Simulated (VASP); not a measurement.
# MnHg in VASP: notebook

The runs below take MnHg through single point, with r2SCAN.

Everything below comes from runs of VASP 6.6.1. Logs are shortened: lines on timing, memory, paths and dates and some standing lists are left out, and cuts for length are marked.

### 1 The cell of the first run

The cell holds a slab with vacuum, 2 atoms: a = 3.318 Å, b = 3.353 Å, c = 15.371 Å, α = 90.00°, β = 90.00°, γ = 90.71°.

### 2 Single point, r2SCAN

POSCAR reads:

```
MnHg
1.0
    3.3175330000      0.0000000000      0.0000000000
   -0.0418290000      3.3523120000      0.0000000000
    0.0000000000      0.0000000000     15.3709450000
Hg Mn
1 1
Direct
    0.0090220000      0.9496380000      0.1470030000
    0.4952280000      0.5614540000      0.0576480000
```

INCAR.step1 reads:

```
SYSTEM = MnHg
PREC = Accurate
ENCUT = 440
ISMEAR = -1
SIGMA = 0.1
LREAL = .FALSE.
LASPH = .TRUE.
NELM = 120
NBANDS = 20
GGA = PE
ALGO = Normal
EDIFF = 1E-5
LWAVE = .TRUE.
LCHARG = .FALSE.
GGA_COMPAT = .FALSE.
NELMDL = -8
```

INCAR.step2 reads:

```
SYSTEM = MnHg
PREC = Accurate
ENCUT = 440
EDIFF = 1E-6
ISMEAR = -1
SIGMA = 0.1
LREAL = .FALSE.
LASPH = .TRUE.
NELM = 120
ALGO = Normal
ISIF = 2
LWAVE = .FALSE.
LCHARG = .FALSE.
METAGGA = R2SCAN
LMIXTAU = .TRUE.
NBANDS = 20
ISTART = 1
GGA_COMPAT = .FALSE.
```

KPOINTS reads:

```
Automatic mesh
0
Gamma
  5 5 1
  0 0.5 0
```

Potentials or basis: VASP PAW PBE potentials, release 64 (Hg, Mn_pv).

The run is started by

```
$ cat potpaw_PBE.64/Hg/POTCAR potpaw_PBE.64/Mn_pv/POTCAR > POTCAR
$ cp INCAR.step1 INCAR
$ mpirun -np 1 vasp_std > vasp.out
$ cp INCAR.step2 INCAR
$ mpirun -np 1 vasp_std > vasp.out
```

OUTCAR:

```text
SYSTEM = MnHg
   PREC = Accurate
   ENCUT = 440
   EDIFF = 1E-6
   ISMEAR = -1
   LREAL = .FALSE.
   LASPH = .TRUE.
   NELM = 120
   ISIF = 2
   METAGGA = R2SCAN
   ISTART = 1

 ion  position               nearest neighbor table
   1  0.009  0.950  0.147-   2 2.50   2 2.54   2 2.93   2 3.01
   2  0.495  0.561  0.058-   1 2.50   1 2.54   1 2.93   1 3.01

  LATTYP: Found a simple monoclinic cell.
 ALAT       =     3.3175330000
 B/A-ratio  =     4.6332455472
 C/A-ratio  =     1.0105620513
 COS(beta)  =    -0.0124766860

  Lattice vectors:

 A1 = (   3.3175330000,   0.0000000000,   0.0000000000)
 A2 = (   0.0000000000,   0.0000000000, -15.3709450000)
 A3 = (  -0.0418290000,   3.3523120000,   0.0000000000)

Analysis of symmetry for initial positions (statically):
=====================================================================
 Subroutine PRICEL returns:
 Original cell was already a primitive cell.

 Routine SETGRP: Setting up the symmetry group for a
 simple monoclinic supercell.

 Subroutine GETGRP returns: Found  1 space group operations
 (whereof  1 operations were pure point group operations)
 out of a pool of  4 trial point group operations.

The static configuration has the point symmetry C_1 .

Analysis of symmetry for dynamics (positions and initial velocities):
=====================================================================
 Subroutine PRICEL returns:
 Original cell was already a primitive cell.

 Routine SETGRP: Setting up the symmetry group for a
 simple monoclinic supercell.

 Subroutine GETGRP returns: Found  1 space group operations
 (whereof  1 operations were pure point group operations)
 out of a pool of  4 trial point group operations.

The dynamic configuration has the point symmetry C_1 .

 Subroutine INISYM returns: Found  1 space group operations
 (whereof  1 operations are pure point group operations),
 and found     1 'primitive' translations

----------------------------------------------------------------------------------------

                                     Primitive cell

  volume of cell :     170.9465

  direct lattice vectors                    reciprocal lattice vectors
     3.317533000  0.000000000  0.000000000     0.301428803  0.003761125  0.000000000
    -0.041829000  3.352312000  0.000000000     0.000000000  0.298301590  0.000000000
     0.000000000  0.000000000 15.370945000     0.000000000  0.000000000  0.065057809

  length of vectors
     3.317533000  3.352572954 15.370945000     0.301452267  0.298301590  0.065057809

  position of ions in fractional coordinates (direct lattice)
     0.009022000  0.949638000  0.147003000
     0.495228000  0.561454000  0.057648000

  ion indices of the primitive-cell ions
   primitive index   ion index
                 1           1
                 2           2

----------------------------------------------------------------------------------------

 KPOINTS: Automatic mesh

Automatic generation of k-mesh.
 Grid dimensions read from file:
 generate k-points for:    5    5    1

 Generating k-lattice:

  Cartesian coordinates                     Fractional coordinates (reciprocal lattice)
     0.060285761  0.000752225  0.000000000     0.200000000 -0.000000000  0.000000000
     0.000000000  0.059660318  0.000000000     0.000000000  0.200000000  0.000000000
     0.000000000  0.000000000  0.065057809     0.000000000  0.000000000  1.000000000

  Length of vectors
     0.060290453  0.059660318  0.065057809

  Shift w.r.t. Gamma in fractional coordinates (k-lattice)
     0.000000000  0.500000000  0.000000000

 Subroutine IBZKPT returns following result:
 ===========================================

 Found     13 irreducible k-points:

 Following reciprocal coordinates:
            Coordinates               Weight
  0.000000  0.100000  0.000000      2.000000
  0.200000  0.100000  0.000000      2.000000
  0.400000  0.100000  0.000000      2.000000
 -0.400000  0.100000  0.000000      2.000000
 -0.200000  0.100000  0.000000      2.000000
  0.000000  0.300000  0.000000      2.000000
  0.200000  0.300000  0.000000      2.000000
  0.400000  0.300000  0.000000      2.000000
 -0.400000  0.300000  0.000000      2.000000
 -0.200000  0.300000  0.000000      2.000000
  0.000000  0.500000  0.000000      1.000000
  0.200000  0.500000  0.000000      2.000000
  0.400000  0.500000  0.000000      2.000000
   k-points           NKPTS =     13   k-points in BZ     NKDIM =     13   number of bands    NBANDS=     20
   number of dos      NEDOS =    301   number of ions     NIONS =      2
   total plane-waves  NPLWV =  62208
   dimension x,y,z NGX =    24 NGY =   24 NGZ =  108
   dimension x,y,z NGXF=    48 NGYF=   48 NGZF=  216
   ions per type =               1   1
   NGX,Y,Z   is equivalent  to a cutoff of  12.03, 11.90, 11.68 a.u.
   NGXF,Y,Z  is equivalent  to a cutoff of  24.05, 23.80, 23.36 a.u.
 SYSTEM =  MnHg
   PREC   = accura    normal or accurate (medium, high low for compatibility)
   ISTART =      1    job   : 0-new  1-cont  2-samecut
   ICHARG =      0    charge: 1-file 2-atom 10-const
   ISPIN  =      1    spin polarized calculation?
   LNONCOLLINEAR =      F non collinear calculations
   LSORBIT =      F    spin-orbit coupling
   LASPH  =      T    aspherical Exc in radial PAW
   ENCUT  =  440.0 eV  32.34 Ry    5.69 a.u.   5.67  5.73 26.29*2*pi/ulx,y,z
   NELM   =    120;   NELMIN=  2; NELMDL=  0     # of ELM steps
   EDIFF  = 0.1E-05   stopping-criterion for ELM
   LREAL  =      F    real-space projection
   EDIFFG = 0.1E-04   stopping-criterion for IOM
   NSW    =      0    number of steps for IOM
   IBRION =     -1    ionic relax: 0-MD 1-quasi-New 2-CG
   NFREE  =      0    steps in history (QN), initial steepest desc. (CG)
   ISIF   =      2    stress and relaxation
   ISYM   =      2    0-nonsym 1-usesym 2-fastsym
   POTIM  = 0.5000    time-step for ionic-motion
   TEBEG  =    0.0;   TEEND  =   0.0 temperature during run
   PSTRESS=    0.0 pullay stress
   NELECT =      25.0000    total number of electrons
   NUPDOWN=      -1.0000    fix difference up-down
   EMIN   =  10.00;   EMAX   =-10.00  energy-range for DOS
   EFERMI =   0.00;   METHOD = LEGACY
   ISMEAR =    -1;   SIGMA  =   0.10  broadening in eV -4-tet -1-fermi 0-gaus
   EFERMI_NEDOS =   21; number of points for ismear=-14 and -15
   IALGO  =     38    algorithm
   IMIX   =      4    mixing-type and parameters
     AMIX     =   0.40;   BMIX     =  1.00
     AMIX_MAG =   1.60;   BMIX_MAG =  1.00
  volume/ion in A,a.u.               =      85.47       576.80
  Fermi-wavevector in a.u.,A,eV,Ry     =   0.862518  1.629922 10.121878  0.743937
  Thomas-Fermi vector in A             =   1.980332
   LORBIT       =      0    0 simple, 1 ext, 2 COOP (PROOUT), +10 PAW based schemes
   METAGGA = R2SCAN    functional components
   LHFCALC =     F    Hartree Fock is set to
   AEXX    =    0.0000 exact exchange contribution
   IVDW    =     0    specifies the selected vdW correction
   LEPSILON=     F    determine dielectric tensor
   LRPA    =     F    only Hartree local field effects (RPA)
 non-spin polarized calculation
  energy-cutoff  :      440.00
  volume of cell :      170.95
 maximum number of plane-waves:      3620
   NGX = 11   NGY = 11   NGZ = 53

 number of electron      24.9999979 magnetization

 Free energy of the ion-electron system (eV)
  ---------------------------------------------------
  ext. energy  EPLUGINS =         0.00000000
  ---------------------------------------------------
  free energy    TOTEN  =       -58.95656508 eV

  energy without entropy =      -58.79438246  energy(sigma->0) =      -58.87547377

 E-fermi :  -2.2044     XC(G=0):  -3.7233

 val. band max:       -2.2502789576   @ k =   0.0000   0.3000   0.0000
 cond. band min:      -2.1951587116   @ k =   0.4000   0.1000   0.0000
 fundamental gap:      0.0551202460
 Fermi energy:        -2.2043724274

 k-point     1 :       0.0000    0.1000    0.0000
  band No.  band energies     occupation
      1     -51.5350      2.00000
      2     -51.5186      2.00000
      3     -51.4586      2.00000
      4     -10.2901      2.00000
      5     -10.0349      2.00000
      6      -9.4786      2.00000
[... 12 lines left out ...]
     19       4.6652      0.00000
     20       4.9323      0.00000

 k-point     2 :       0.2000    0.1000    0.0000
  band No.  band energies     occupation
      1     -51.5414      2.00000
      2     -51.5183      2.00000
      3     -51.4580      2.00000
      4     -10.0017      2.00000
      5      -9.8080      2.00000
      6      -9.6101      2.00000
[... 12 lines left out ...]
     19       3.1185      0.00000
     20       5.3113      0.00000

 k-point     3 :       0.4000    0.1000    0.0000
  band No.  band energies     occupation
      1     -51.5519      2.00000
      2     -51.5177      2.00000
      3     -51.4570      2.00000
      4      -9.9220      2.00000
      5      -9.8944      2.00000
      6      -9.5295      2.00000
[... 12 lines left out ...]
     19       4.6602      0.00000
     20       4.8871      0.00000

 k-point     4 :      -0.4000    0.1000    0.0000
  band No.  band energies     occupation
      1     -51.5518      2.00000
      2     -51.5177      2.00000
      3     -51.4570      2.00000
      4      -9.9185      2.00000
      5      -9.8958      2.00000
      6      -9.5326      2.00000
[... 12 lines left out ...]
     19       4.6360      0.00000
     20       4.8660      0.00000

 k-point     5 :      -0.2000    0.1000    0.0000
  band No.  band energies     occupation
      1     -51.5415      2.00000
      2     -51.5183      2.00000
      3     -51.4580      2.00000
      4      -9.9987      2.00000
      5      -9.8097      2.00000
      6      -9.6146      2.00000
[... 12 lines left out ...]
     19       3.1108      0.00000
     20       5.3626      0.00000
[... 100 lines left out ...]
      6      -9.6149      2.00000
[... 12 lines left out ...]
     19       4.0236      0.00000
     20       4.3102      0.00000

 k-point    11 :       0.0000    0.5000    0.0000
  band No.  band energies     occupation
      1     -51.5353      2.00000
      2     -51.5315      2.00000
      3     -51.4581      2.00000
      4     -10.1546      2.00000
      5      -9.8877      2.00000
      6      -9.6374      2.00000
[... 12 lines left out ...]
     19       4.5495      0.00000
     20       5.5935      0.00000

 k-point    12 :       0.2000    0.5000    0.0000
  band No.  band energies     occupation
      1     -51.5407      2.00000
      2     -51.5318      2.00000
      3     -51.4577      2.00000
      4      -9.8613      2.00000
      5      -9.8337      2.00000
      6      -9.6644      2.00000
[... 12 lines left out ...]
     19       5.0740      0.00000
     20       5.7574      0.00000

 k-point    13 :       0.4000    0.5000    0.0000
  band No.  band energies     occupation
      1     -51.5506      2.00000
      2     -51.5311      2.00000
      3     -51.4570      2.00000
      4     -10.1224      2.00000
      5      -9.7380      2.00000
      6      -9.7050      2.00000
[... 12 lines left out ...]
     19       4.6907      0.00000
     20       5.6710      0.00000

------------------------ aborting loop because EDIFF is reached ----------------------------------------

  FORCE on cell =-STRESS in cart. coord.  units (eV):
  Direction    XX          YY          ZZ          XY          YZ          ZX
  --------------------------------------------------------------------------------------
  -------------------------------------------------------------------------------------
  Total       -2.3925106     -3.4406228     -0.0635115     -0.1287373      1.7524330     -0.2475850
  in kB      -22.4235415    -32.2468576     -0.5952549     -1.2065764     16.4244846     -2.3204631
  external PRESSURE =     -18.4218847 kB  Pullay stress =       0.0000000 kB

 VOLUME and BASIS-vectors are now :
 -----------------------------------------------------------------------------
  energy-cutoff  :      440.00
  volume of cell :      170.95
      direct lattice vectors                 reciprocal lattice vectors
     3.317533000  0.000000000  0.000000000     0.301428803  0.003761125  0.000000000
    -0.041829000  3.352312000  0.000000000     0.000000000  0.298301590  0.000000000
     0.000000000  0.000000000 15.370945000     0.000000000  0.000000000  0.065057809

 POSITION                                       TOTAL-FORCE (eV/Angst)
 -----------------------------------------------------------------------------------
     -0.00979      3.18348      2.25958        -0.199556      1.280111      0.010696
      1.61945      1.88217      0.88610         0.199556     -1.280111     -0.010696
 -----------------------------------------------------------------------------------
    total drift:                                0.027767      0.009045     -0.052748

  FREE ENERGIE OF THE ION-ELECTRON SYSTEM (eV)
  ---------------------------------------------------
  free  energy   TOTEN  =       -58.9565650775 eV

  energy  without entropy=      -58.7943824569  energy(sigma->0) =      -58.87547377
```

It took 24 min on 1 thread of Intel Xeon 8259CL, shared host; peak memory 0.27 GiB.

Results:

```
Free energy            : -58.9566 eV
Largest force          : 1.296 eV/Å
Band gap on the k mesh : zero (an odd number of electrons rules out a gap without spin polarisation)
```

Forces in eV/Å, atoms in the order of the input:
```
Hg  -0.200  1.280  0.011
Mn   0.200 -1.280 -0.011
```

Caveat: the k points lie up to 0.38 Å⁻¹ apart, too coarse for converged energies and pressures of a metal; the PAW data sets were made with another functional, which shifts forces and pressure a little; spin-orbit coupling is left out, which moves the levels of the heavy elements; the run has no spin polarisation.

### 3 Single point, r2SCAN, collinear spin, ferrimagnetic start

POSCAR is that of step 2.

INCAR.step1 reads:

```
PREC = Accurate
ENCUT = 440
ISMEAR = -1
SIGMA = 0.1
LREAL = False
LASPH = True
NELM = 200
ISPIN = 2
MAGMOM = 0.6 -2.58
LMAXMIX = 4
NBANDS = 24
GGA = PE
ALGO = Normal
EDIFF = 1E-5
LWAVE = True
LCHARG = False
GGA_COMPAT = False
NELMDL = -8
```

INCAR.step2 reads:

```
PREC = Accurate
ENCUT = 440
EDIFF = 1E-6
ISMEAR = -1
SIGMA = 0.1
LREAL = False
LASPH = True
NELM = 200
ALGO = Normal
ISIF = 2
LWAVE = False
LCHARG = False
ISPIN = 2
MAGMOM = 0.6 -2.58
LORBIT = 11
LMAXMIX = 4
METAGGA = R2SCAN
LMIXTAU = True
NBANDS = 24
ISTART = 1
GGA_COMPAT = False
```

KPOINTS is that of step 2.

Potentials or basis: VASP PAW PBE potentials, release 64 (Hg, Mn_pv).

The run is started by

```
$ cat potpaw_PBE.64/Hg/POTCAR potpaw_PBE.64/Mn_pv/POTCAR > POTCAR
$ cp INCAR.step1 INCAR
$ mpirun -np 1 vasp_std > vasp.out
$ cp INCAR.step2 INCAR
$ mpirun -np 1 vasp_std > vasp.out
```

OUTCAR:

```text
PREC = Accurate
   ENCUT = 440
   EDIFF = 1E-6
   ISMEAR = -1
   LREAL = False
   LASPH = True
   NELM = 200
   ISIF = 2
   ISPIN = 2
   LORBIT = 11
   METAGGA = R2SCAN
   ISTART = 1

 ion  position               nearest neighbor table
   1  0.009  0.950  0.147-   2 2.50   2 2.54   2 2.93   2 3.01
   2  0.495  0.561  0.058-   1 2.50   1 2.54   1 2.93   1 3.01

  LATTYP: Found a simple monoclinic cell.
 ALAT       =     3.3175330000
 B/A-ratio  =     4.6332455472
 C/A-ratio  =     1.0105620513
 COS(beta)  =    -0.0124766860

[... 903 lines left out ...]
  external PRESSURE =       9.0261772 kB  Pullay stress =       0.0000000 kB

 VOLUME and BASIS-vectors are now :
 -----------------------------------------------------------------------------
  energy-cutoff  :      440.00
  volume of cell :      170.95
      direct lattice vectors                 reciprocal lattice vectors
     3.317533000  0.000000000  0.000000000     0.301428803  0.003761125  0.000000000
    -0.041829000  3.352312000  0.000000000     0.000000000  0.298301590  0.000000000
     0.000000000  0.000000000 15.370945000     0.000000000  0.000000000  0.065057809

 POSITION                                       TOTAL-FORCE (eV/Angst)
 -----------------------------------------------------------------------------------
     -0.00979      3.18348      2.25958        -0.212780      1.409481      1.012703
      1.61945      1.88217      0.88610         0.212780     -1.409481     -1.012703
 -----------------------------------------------------------------------------------
    total drift:                                0.024622      0.006288     -0.004229

  FREE ENERGIE OF THE ION-ELECTRON SYSTEM (eV)
  ---------------------------------------------------
  free  energy   TOTEN  =       -62.2772331919 eV

  energy  without entropy=      -62.2329564765  energy(sigma->0) =      -62.25509483

 total charge

# of ion       s       p       d       tot
------------------------------------------
    1        0.923   0.388   9.277  10.589
    2        0.333   6.147   4.899  11.379
--------------------------------------------------
tot          1.256   6.535  14.176  21.968

 magnetization (x)

# of ion       s       p       d       tot
------------------------------------------
    1        0.008   0.058  -0.057   0.009
    2       -0.070  -0.024  -4.206  -4.301
--------------------------------------------------
tot         -0.062   0.034  -4.264  -4.291
```

It took 10 min on 1 thread of Intel Xeon 8259CL, shared host; peak memory 0.34 GiB.

What came out:

- Free energy: -62.2772 eV
- Largest force: 1.749 eV/Å
- Net moment: -4.59 μB per cell
- Site moments: Hg +0.01; Mn -4.30 μB
- Valence electrons inside the program's atomic spheres: Hg 10.59; Mn 11.38

Forces on the atoms (eV/Å):
```
Hg  -0.213  1.409  1.013
Mn   0.213 -1.409 -1.013
```

Caveat: the k points lie up to 0.38 Å⁻¹ apart; the PAW data sets were made with another functional, which shifts forces and pressure a little; spin-orbit coupling is left out, which moves the levels of the heavy elements.
